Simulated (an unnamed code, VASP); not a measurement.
**Two plane-wave programs on BaTiO3**

Contents of INCAR:

```
PREC     = Accurate       # precision mode
ENCUT    = 520            # plane-wave cutoff, eV
EDIFF    = 1E-7           # SCF threshold, eV
ISMEAR   = 0              # smearing method
SIGMA    = 0.05           # smearing width, eV
LREAL    = F              # projectors in reciprocal space
LASPH    = T              # aspherical terms in the spheres
NELM     = 150            # most SCF steps
ALGO     = Normal         # electronic algorithm
ISIF     = 2              # what is computed and relaxed
LWAVE    = F              # write WAVECAR
LCHARG   = F              # write CHGCAR
LMAXMIX  = 4              # l up to which the mixer works
LDAU     = T              # DFT+U
LDAUTYPE = 2            
LDAUL    = -1 2 -1        # shell
LDAUU    = 0 4 0          # U, eV
LDAUJ    = 0 0 0        
LDAUPRINT= 1            
GGA      = PE             # functional
NBANDS   = 28             # bands
```

The input KPOINTS:

```
Automatic mesh
0
Gamma
  8 8 8
```

Contents of POSCAR:

```
BaTiO3
1.0
    4.0288515454      0.0000000000      0.0000000000
    0.0000000000      4.0288515454      0.0000000000
    0.0000000000      0.0000000000      4.0288515454
Ba Ti O
1 1 3
Direct
    0.5004578627      0.5000000000      0.5000000000
    0.0169457659      0.0000000000      0.0000000000
    0.4724487242      0.0000000000      0.0000000000
   -0.0135391909      0.5000000000      0.0000000000
   -0.0135391909      0.0000000000      0.5000000000
```

Input for the unnamed code:

```yaml
crystal:
  lattice:
    - [4.0288515454, 0.0, 0.0]
    - [0.0, 4.0288515454, 0.0]
    - [0.0, 0.0, 4.0288515454]
  atoms:
    - { symbol: Ba, position: [0.5004578627, 0.5, 0.5] }
    - { symbol: Ti, position: [0.0169457659, 0.0, 0.0] }
    - { symbol: O, position: [0.4724487242, 0.0, 0.0] }
    - { symbol: O, position: [-0.0135391909, 0.5, 0.0] }
    - { symbol: O, position: [-0.0135391909, 0.0, 0.5] }
basis:
  ecutwfc: 520.0
kpoints:
  mp_grid: { grid: [8, 8, 8] }
hamiltonian:
  xc: pbe
  pseudopotentials: { kind: paw, paw: { folder: soft_1 } }
  hubbard: { sites: [{ species: Ti, l: d, u_eff: 4.0 }] }
scf:
  occupations: { method: gaussian, width: 0.05 }
output:
  forces: true
  stress: true
  eigenvalues: true
```

Change from the starting cell: mode 1 frozen in at -0.111 Å, equal normal strain along x, y and z +0.0000.

Alike in both runs: task single point; functional PBE; k mesh 8 × 8 × 8; occupations gaussian, width 0.05 eV; no spin polarisation; Hubbard terms Ti d U = 4.0 eV.

|  | VASP | unnamed code |
| --- | --- | --- |
| version | VASP 6.6.1 | unnamed code |
| potentials or method | VASP PAW PBE potentials, release 64 (Ba_sv, Ti_sv, O) | scalar-relativistic, plane waves, PAW |
| plane-wave cutoff (eV) | 520 | 520 |
| valence electrons in the cell | 40 | 40 |

```tsv
	VASP	unnamed code	unnamed code less VASP
gap on the k mesh at the Fermi level (eV)	2.25	2.32	+0.063
least direct gap on the mesh (eV)	2.64	2.67	+0.030
pressure (GPa)	5.6	2.0	-3.62
traceless stress, the component that is largest in VASP (GPa)	3.36	2.69	-0.667
rms of the force components (eV/Å)	0.350	0.133	-0.2166
```

The programs project onto different local orbitals, so the same U acts differently, and such runs can settle in different states. Atom by atom the forces differ by 0.218 eV/Å (rms over components).

Neither program's run includes spin-orbit coupling.

Cost of the runs:

- unnamed code: 22 s of wall time on 2 threads of an Arm Neoverse N1, started by `dft run input.yaml --threads 2 --pin off --max-ram 4096MiB --backend cpu --events-out ev --progress --plain --runs-dir out`.

Each time is that of a single run on a host shared with other jobs, which can slow it. A time includes anything else that the run computed. The unnamed code was a development build.
